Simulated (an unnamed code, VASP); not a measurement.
**Two plane-wave programs on CaCd3N**

```
Ca Cd N
1.0
     4.80757    0.00000    0.00000
     0.00000    4.80757    0.00000
     0.00000    0.00000    4.80757
Ca Cd N
1 3 1
Direct
  0.50000 0.50000 0.50000
  0.50000 0.00000 0.00000
  0.00000 0.50000 0.00000
  0.00000 0.00000 0.50000
  0.00000 0.00000 0.00000
```

Change from the starting cell: species swapped into the LuRu3C type (Pm-3m, No. 221).

Alike in both runs: functional PBE; k mesh 8 × 8 × 8; occupations gaussian, width 0.1 eV; no spin polarisation.

The unnamed code relaxed the structure, and its values are those at the end. VASP's run is a single point on that final structure, the one shown.

```csv
,VASP,unnamed code
version,VASP 6.6.1,unnamed code
potentials or method,"VASP PAW PBE potentials, release 64 (Ca_sv, Cd, N)","scalar-relativistic, plane waves, PAW"
plane-wave cutoff (eV),520,420
valence electrons in the cell,51,75
```

```csv
,VASP,unnamed code,unnamed code less VASP
gap on the k mesh at the Fermi level (eV),none,none,-
pressure (GPa),0.3,0.0,-0.33
```

A gap of «none» marks a metal or a gap that the smearing closes. With one functional, cell and mesh, what is left measures potentials, basis and numerics. VASP's potentials hold 51 valence electrons a cell and the unnamed code's 75, so a difference there can come from the potentials and not from the codes.

Run times:

|  | unnamed code | VASP |
| --- | --- | --- |
| wall time | 29 s | not given |
| run on | 1 thread | 1 core |
| processor | Intel Xeon Platinum 8259CL (Skylake/Cascade Lake) | Intel Xeon 6975P-C (Granite Rapids) |
| launch command | `dft run input.yaml --threads 1 --pin off --max-ram 2048MiB --backend cpu --events-out ev --progress --plain --runs-dir out` | `mpirun -np 1 vasp_std > vasp.out` |

Each run was timed once on a host shared with other jobs, which can slow it. The unnamed code's time covers its whole relaxation, of 3 steps. The unnamed code was a development build. These times show the scale of the cost.
